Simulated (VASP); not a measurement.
## NiO2: single point with PBEsol

The system is NiO2.

```xyz
6
Lattice="2.7833 0.0000 0.0000 -1.3917 2.4225 0.0000 0.0000 0.0000 10.8430" Properties=species:S:1:pos:R:3 pbc="T T T"
Ni    0.0000    0.0000    0.0000
Ni    0.0000    0.0000    5.4215
O     1.3917    0.8075    0.9335
O     1.3917    0.8075    4.4880
O     0.0000    1.6150    9.9095
O     0.0000    1.6150    6.3550
```

This cell differs from its parent crystal: strain +0.0050 x Voigt [0, 1, 0, 0, 0, 0].

- Program: VASP 6.6.1
- Task: single point
- Functional: PBEsol
- Potentials or basis: VASP PAW PBE potentials, release 64 (Ni_sv_GW, O)
- Cutoff: 700 eV
- k mesh: 12 × 12 × 4
- Occupations: gaussian, width 0.05 eV
- Spin: no spin polarisation

The pressure is -0.9 GPa. The largest force is 0.033 eV/Å and the band gap on the k mesh is 1.13 eV (least direct gap 1.37 eV).

Forces in eV/Å, atoms in the order of the input:
```
Ni   0.000  0.000  0.000
Ni   0.000  0.000  0.000
O    0.000  0.025 -0.021
O    0.000  0.025  0.021
O    0.000 -0.025  0.021
O    0.000 -0.025 -0.021
```

Stress tensor (GPa, compression positive):
```
-0.37  0.00  0.00
 0.00 -1.59  0.00
 0.00  0.00 -0.82
```

Levels at points of the mesh, in eV from the valence-band top:
| k point | band 28 | band 29 | band 30 | band 31 | band 32 | band 33 |
| --- | --- | --- | --- | --- | --- | --- |
| (0.00, 0.00, 0.00) | -1.06 | -0.21 | -0.07 | 2.35 | 2.36 | 2.37 |
| (0.50, 0.00, 0.00) | -1.59 | -0.99 | -0.96 | 1.64 | 1.75 | 2.24 |
| (0.00, 0.50, 0.00) | -1.59 | -1.01 | -0.98 | 1.62 | 1.73 | 2.25 |
| (0.00, 0.00, 0.50) | -1.07 | -0.13 | -0.13 | 2.36 | 2.36 | 2.37 |
| (0.50, 0.00, 0.50) | -1.60 | -0.97 | -0.97 | 1.70 | 1.70 | 2.25 |
| (0.00, 0.50, 0.50) | -1.59 | -0.99 | -0.99 | 1.68 | 1.68 | 2.26 |

Run time: 7.4 min on 1 thread of AMD EPYC 9R45 96-Core Processor (Zen 5), on a shared host, peak memory 0.58 GiB.

Caveat: the cell differs from its parent crystal (strain +0.0050 x Voigt [0, 1, 0, 0, 0, 0]); the PAW data sets were made with another functional, which shifts forces and pressure a little; the run has no spin polarisation. A k mesh can miss the band edges.
